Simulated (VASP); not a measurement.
# ZrS2 (P-3m1) in VASP: single point with LDA

Aim: the single point of ZrS2 with LDA.

All numbers are computed with VASP 6.6.1; they aren't measurements. Logs are shortened: lines on timing, memory, paths and dates and some standing lists are left out, and cuts for length are marked.

**What was measured.**

From “Stress-Tuned Optical Transitions in Layered 1T-MX2 (M= Hf, Zr, Sn; X= S, Se) Crystals”, 2022, arxiv:2210.12074, for a bulk crystal of ZrS2: band gap 1.68 eV (indirect).

The results are compared with them further down.

## (1) The cell of the first run

The structure is trigonal, space group P-3m1 (No. 164). The conventional cell has a = 3.595 Å, b = 3.595 Å, c = 5.650 Å, α = 90.00°, β = 90.00°, γ = 120.00°. Within 3.3 Å of Zr (site symmetry -3m) lie 6 S at 2.53 Å. S (site symmetry 3m) has 3 Zr at 2.53 Å within 3.3 Å.

## (2) Single point, LDA

INCAR

```
SYSTEM = ZrS2
PREC     = Accurate       ! precision mode
ENCUT    = 500            ! plane-wave cutoff, eV
EDIFF    = 1E-6           ! SCF threshold, eV
ISMEAR   = 0              ! smearing method
SIGMA    = 0.02           ! smearing width, eV
LREAL    = .FALSE.        ! projectors in reciprocal space
LASPH    = .TRUE.         ! aspherical terms in the spheres
NELM     = 120            ! most SCF steps
ALGO     = Normal         ! electronic algorithm
ISIF     = 2              ! what is computed and relaxed
LWAVE    = .FALSE.        ! write WAVECAR
LCHARG   = .FALSE.        ! write CHGCAR
NBANDS   = 19             ! bands
GGA_COMPAT= .FALSE.
```

KPOINTS

```
Automatic mesh
0
G
  15 15 8
  0 0 0
```

POSCAR

```
ZrS2
1.0
    3.5947787895      0.0000000000      0.0000000000
   -1.7973893947      3.1131697527      0.0000000000
    0.0000000000      0.0000000000      5.6498670444
Zr S
1 2
Direct
    0.0000000000      0.0000000000      0.0000000000
    0.3333333333      0.6666666667      0.2570377112
    0.6666666667      0.3333333333      0.7429622888
```

Potentials or basis: VASP PAW LDA potentials, release 64 (Zr_sv, S).

Launch:

```console
$ cat potpaw_LDA.64/Zr_sv/POTCAR potpaw_LDA.64/S/POTCAR > POTCAR
$ mpirun -np 1 vasp_std > vasp.out
```

OUTCAR:

```text
SYSTEM = ZrS2
   PREC = Accurate
   ENCUT = 500
   EDIFF = 1E-6
   ISMEAR = 0
   LREAL = .FALSE.
   LASPH = .TRUE.
   NELM = 120
   ISIF = 2

 ion  position               nearest neighbor table
   1  0.000  0.000  0.000-   2 2.53   3 2.53   2 2.53   3 2.53   3 2.53   2 2.53
   2  0.333  0.667  0.257-   1 2.53   1 2.53   1 2.53
   3  0.667  0.333  0.743-   1 2.53   1 2.53   1 2.53

  LATTYP: Found a hexagonal cell.
 ALAT       =     3.5947787895
 C/A-ratio  =     1.5716869869

  Lattice vectors:

 A1 = (   3.5947787895,   0.0000000000,   0.0000000000)
 A2 = (  -1.7973893947,   3.1131697527,   0.0000000000)
 A3 = (   0.0000000000,   0.0000000000,   5.6498670444)

Analysis of symmetry for initial positions (statically):
=====================================================================
 Subroutine PRICEL returns:
 Original cell was already a primitive cell.

 Routine SETGRP: Setting up the symmetry group for a
 hexagonal supercell.

 Subroutine GETGRP returns: Found 12 space group operations
 (whereof 12 operations were pure point group operations)
 out of a pool of 24 trial point group operations.

The static configuration has the point symmetry D_3d.

Analysis of symmetry for dynamics (positions and initial velocities):
=====================================================================
 Subroutine PRICEL returns:
 Original cell was already a primitive cell.

 Routine SETGRP: Setting up the symmetry group for a
 hexagonal supercell.

 Subroutine GETGRP returns: Found 12 space group operations
 (whereof 12 operations were pure point group operations)
 out of a pool of 24 trial point group operations.

The dynamic configuration has the point symmetry D_3d.

 Subroutine INISYM returns: Found 12 space group operations
 (whereof 12 operations are pure point group operations),
 and found     1 'primitive' translations

----------------------------------------------------------------------------------------

                                     Primitive cell

  volume of cell :      63.2285

  direct lattice vectors                    reciprocal lattice vectors
     3.594778789  0.000000000  0.000000000     0.278181234  0.160608010  0.000000000
    -1.797389395  3.113169753  0.000000000     0.000000000  0.321216021  0.000000000
     0.000000000  0.000000000  5.649867044     0.000000000  0.000000000  0.176995315

  length of vectors
     3.594778789  3.594778789  5.649867044     0.321216021  0.321216021  0.176995315

  position of ions in fractional coordinates (direct lattice)
     0.000000000  0.000000000  0.000000000
     0.333333333  0.666666667  0.257037711
     0.666666667  0.333333333  0.742962289

  ion indices of the primitive-cell ions
   primitive index   ion index
                 1           1
                 2           2
                 3           3

----------------------------------------------------------------------------------------

 KPOINTS: Automatic mesh

Automatic generation of k-mesh.
 Grid dimensions read from file:
 generate k-points for:   15   15    8

 Generating k-lattice:

  Cartesian coordinates                     Fractional coordinates (reciprocal lattice)
     0.018545416  0.010707201  0.000000000     0.066666667 -0.000000000  0.000000000
     0.000000000  0.021414401  0.000000000     0.000000000  0.066666667  0.000000000
     0.000000000  0.000000000  0.022124414     0.000000000  0.000000000  0.125000000

  Length of vectors
     0.021414401  0.021414401  0.022124414

  Shift w.r.t. Gamma in fractional coordinates (k-lattice)
     0.000000000  0.000000000  0.000000000

 Subroutine IBZKPT returns following result:
 ===========================================

 Found    192 irreducible k-points:

 Following reciprocal coordinates:
            Coordinates               Weight
  0.000000  0.000000  0.000000      1.000000
  0.066667  0.000000  0.000000      6.000000
  0.133333 -0.000000  0.000000      6.000000
  0.200000 -0.000000  0.000000      6.000000
  0.266667 -0.000000  0.000000      6.000000
  0.333333 -0.000000  0.000000      6.000000
[... 16 lines left out ...]
  0.333333  0.200000  0.000000     12.000000
  0.400000  0.200000  0.000000      6.000000
 [... further k-points ...]
   k-points           NKPTS =    192   k-points in BZ     NKDIM =    192   number of bands    NBANDS=     19
   number of dos      NEDOS =    301   number of ions     NIONS =      3
   total plane-waves  NPLWV =  32928
   dimension x,y,z NGX =    28 NGY =   28 NGZ =   42
   dimension x,y,z NGXF=    56 NGYF=   56 NGZF=   84
   ions per type =               1   2
   NGX,Y,Z   is equivalent  to a cutoff of  12.95, 12.95, 12.36 a.u.
   NGXF,Y,Z  is equivalent  to a cutoff of  25.90, 25.90, 24.72 a.u.
 SYSTEM =  ZrS2
   PREC   = accura    normal or accurate (medium, high low for compatibility)
   ISTART =      0    job   : 0-new  1-cont  2-samecut
   ICHARG =      2    charge: 1-file 2-atom 10-const
   ISPIN  =      1    spin polarized calculation?
   LNONCOLLINEAR =      F non collinear calculations
   LSORBIT =      F    spin-orbit coupling
   LASPH  =      T    aspherical Exc in radial PAW
   ENCUT  =  500.0 eV  36.75 Ry    6.06 a.u.   6.55  6.55 10.30*2*pi/ulx,y,z
   NELM   =    120;   NELMIN=  2; NELMDL= -5     # of ELM steps
   EDIFF  = 0.1E-05   stopping-criterion for ELM
   LREAL  =      F    real-space projection
   EDIFFG = 0.1E-04   stopping-criterion for IOM
   NSW    =      0    number of steps for IOM
   IBRION =     -1    ionic relax: 0-MD 1-quasi-New 2-CG
   NFREE  =      0    steps in history (QN), initial steepest desc. (CG)
   ISIF   =      2    stress and relaxation
   ISYM   =      2    0-nonsym 1-usesym 2-fastsym
   POTIM  = 0.5000    time-step for ionic-motion
   TEBEG  =    0.0;   TEEND  =   0.0 temperature during run
   PSTRESS=    0.0 pullay stress
   NELECT =      24.0000    total number of electrons
   NUPDOWN=      -1.0000    fix difference up-down
   EMIN   =  10.00;   EMAX   =-10.00  energy-range for DOS
   EFERMI =   0.00;   METHOD = LEGACY
   ISMEAR =     0;   SIGMA  =   0.02  broadening in eV -4-tet -1-fermi 0-gaus
   EFERMI_NEDOS =   21; number of points for ismear=-14 and -15
   IALGO  =     38    algorithm
   IMIX   =      4    mixing-type and parameters
     AMIX     =   0.40;   BMIX     =  1.00
     AMIX_MAG =   1.60;   BMIX_MAG =  1.00
  volume/ion in A,a.u.               =      21.08       142.23
  Fermi-wavevector in a.u.,A,eV,Ry     =   1.185334  2.239957 19.116422  1.405017
  Thomas-Fermi vector in A             =   2.321530
   LORBIT       =      0    0 simple, 1 ext, 2 COOP (PROOUT), +10 PAW based schemes
   GGA     = CA    functional components
   LHFCALC =     F    Hartree Fock is set to
   AEXX    =    0.0000 exact exchange contribution
   IVDW    =     0    specifies the selected vdW correction
   LEPSILON=     F    determine dielectric tensor
   LRPA    =     F    only Hartree local field effects (RPA)
 non-spin polarized calculation
 Gauss-broadening in eV      SIGMA  =   0.02
  energy-cutoff  :      500.00
  volume of cell :       63.23
 maximum number of plane-waves:      1641
 NGX is ok and might be reduce to    28

 number of electron      24.0000001 magnetization

 Free energy of the ion-electron system (eV)
  ---------------------------------------------------
  ext. energy  EPLUGINS =         0.00000000
  ---------------------------------------------------
  free energy    TOTEN  =       -23.39843284 eV

  energy without entropy =      -23.39843284  energy(sigma->0) =      -23.39843284

 E-fermi :   5.7322     XC(G=0): -10.3202

 val. band max:        5.5334321613   @ k =   0.0000   0.0000   0.0000
 cond. band min:       6.0091906800   @ k =   0.4667  -0.0000   0.5000
 fundamental gap:      0.4757585187
 Fermi energy:         5.7322201340

 k-point     1 :       0.0000    0.0000    0.0000
  band No.  band energies     occupation
      1     -43.2194      2.00000
      2     -21.4836      2.00000
      3     -21.3000      2.00000
      4     -21.3000      2.00000
      5      -7.6348      2.00000
      6      -5.8488      2.00000
[... 11 lines left out ...]
     18      10.9071      0.00000
     19      11.3192      0.00000

 k-point     2 :       0.0667    0.0000    0.0000
  band No.  band energies     occupation
      1     -43.2183      2.00000
      2     -21.4803      2.00000
      3     -21.3151      2.00000
      4     -21.3032      2.00000
      5      -7.5826      2.00000
      6      -5.8646      2.00000
[... 11 lines left out ...]
     18      11.3483      0.00000
     19      11.5642      0.00000

 k-point     3 :       0.1333   -0.0000    0.0000
  band No.  band energies     occupation
      1     -43.2151      2.00000
      2     -21.4710      2.00000
      3     -21.3575      2.00000
      4     -21.3122      2.00000
      5      -7.4323      2.00000
      6      -5.9088      2.00000
[... 11 lines left out ...]
     18      12.0011      0.00000
     19      12.3470      0.00000

 k-point     4 :       0.2000   -0.0000    0.0000
  band No.  band energies     occupation
      1     -43.2103      2.00000
      2     -21.4578      2.00000
      3     -21.4187      2.00000
      4     -21.3255      2.00000
      5      -7.2032      2.00000
      6      -5.9717      2.00000
[... 407 lines left out ...]
     18      13.1454      0.00000
     19      14.2286      0.00000

 k-point    23 :       0.3333    0.2000    0.0000
  band No.  band energies     occupation
      1     -43.1918      2.00000
      2     -21.5888      2.00000
      3     -21.4411      2.00000
      4     -21.4028      2.00000
      5      -6.2693      2.00000
      6      -6.0854      2.00000
[... 11 lines left out ...]
     18      13.0220      0.00000
     19      13.9505      0.00000

 k-point    24 :       0.4000    0.2000    0.0000
  band No.  band energies     occupation
      1     -43.1909      2.00000
      2     -21.5952      2.00000
      3     -21.4484      2.00000
      4     -21.4005      2.00000
      5      -6.2610      2.00000
      6      -6.0416      2.00000
[... 11 lines left out ...]
     18      13.0246      0.00000
     19      13.8302      0.00000

 [... further k-points ...]

------------------------ aborting loop because EDIFF is reached ----------------------------------------

  FORCE on cell =-STRESS in cart. coord.  units (eV):
  Direction    XX          YY          ZZ          XY          YZ          ZX
  --------------------------------------------------------------------------------------
  -------------------------------------------------------------------------------------
  Total        0.0248863      0.0248863      0.0302579      0.0000000      0.0000000     -0.0000000
  in kB        0.6306049      0.6306049      0.7667190      0.0000000      0.0000000     -0.0000000
  external PRESSURE =       0.6759763 kB  Pullay stress =       0.0000000 kB

 VOLUME and BASIS-vectors are now :
 -----------------------------------------------------------------------------
  energy-cutoff  :      500.00
  volume of cell :       63.23
      direct lattice vectors                 reciprocal lattice vectors
     3.594778789  0.000000000  0.000000000     0.278181234  0.160608010  0.000000000
    -1.797389395  3.113169753  0.000000000     0.000000000  0.321216021  0.000000000
     0.000000000  0.000000000  5.649867044     0.000000000  0.000000000  0.176995315

 POSITION                                       TOTAL-FORCE (eV/Angst)
 -----------------------------------------------------------------------------------
      0.00000      0.00000      0.00000        -0.000000      0.000000      0.000000
     -0.00000      2.07545      1.45223         0.000000      0.000000      0.015655
      1.79739      1.03772      4.19764         0.000000      0.000000     -0.015655
 -----------------------------------------------------------------------------------
    total drift:                                0.000000     -0.000000      0.000000

  FREE ENERGIE OF THE ION-ELECTRON SYSTEM (eV)
  ---------------------------------------------------
  free  energy   TOTEN  =       -23.3984328368 eV

  energy  without entropy=      -23.3984328368  energy(sigma->0) =      -23.39843284
```

Wall time 2.7 min (1 thread of Intel Xeon Platinum 8375C at 2.90GHz (Ice Lake), shared host); peak memory 0.31 GiB.

What came out:

```yaml
Free_energy: -23.3984 eV
Pressure: 0.1 GPa
Largest_force: 0.016 eV/Å
Band_gap_on_the_k_mesh: 0.48 eV (least direct gap 1.30 eV)
```

Forces on the atoms (eV/Å):
```
Zr   0.000  0.000  0.000
S    0.000  0.000  0.016
S    0.000  0.000 -0.016
```

Caveat: semilocal functionals underestimate gaps, and a narrow one can read as zero.

## (3) How close it comes

Step 2. Measured gap of ZrS2: 1.68 eV (indirect; quoted in “Stress-Tuned Optical Transitions in Layered 1T-MX2 (M= Hf, Zr, Sn; X= S, Se) Crystals”, 2022, arxiv:2210.12074). This calculation gives 0.48 eV (-1.20 eV). So large a miss can be the level of theory's own, or it may mean another phase, state or a wrong row. Spin-orbit coupling on Zr is left out. The value is that of LDA on a finite k mesh, which can miss the band edges, without temperature or zero-point motion. Semilocal functionals fall short of measured gaps as a rule.
